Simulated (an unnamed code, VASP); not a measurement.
## One calculation of ZrNbCN, two programs

```xyz
4
Lattice="1.6140 0.9318 5.3024 -1.6140 0.9318 5.3024 0.0000 -1.8637 5.3024" Properties=species:S:1:pos:R:3 pbc="T T T"
Zr    0.0000    0.0000    4.0142
Nb    0.0000    0.0000   11.8792
C     0.0000    0.0000    0.0521
N     0.0000    0.0000    7.9154
```

Alike in both runs: task single point; functional LDA; k mesh 8 × 8 × 8; no spin polarisation.

|  | VASP | unnamed code |
| --- | --- | --- |
| version | VASP 6.6.1 | unnamed code |
| potentials or method | VASP PAW LDA potentials, release 64 (Zr_sv, Nb_sv, C, N) | plane waves, PAW |
| plane-wave cutoff (eV) | 600 | 420 |
| occupations | methfessel-paxton of order 1, width 0.1 eV | cold |
| valence electrons in the cell | 34 | 34 |

The unnamed code gave:

| Item | Value |
| --- | --- |
| gap on the k mesh at the Fermi level (eV) | none |
| pressure (GPa) | -15.4 |
| traceless stress, the component that is largest in VASP (GPa) | 0.06 |
| rms of the force components (eV/Å) | 0.023 |

What did VASP give for the same quantities?

gap on the k mesh at the Fermi level (eV): none; pressure (GPa): -15.1; traceless stress, the component that is largest in VASP (GPa): 0.13; rms of the force components (eV/Å): 0.030.

LDA's correlation is that of Perdew and Zunger in VASP and of Perdew and Wang (1992) in the unnamed code. Atom by atom the forces differ by 0.009 eV/Å (rms over components). A gap of «none» marks a metal or a gap that the smearing closes.
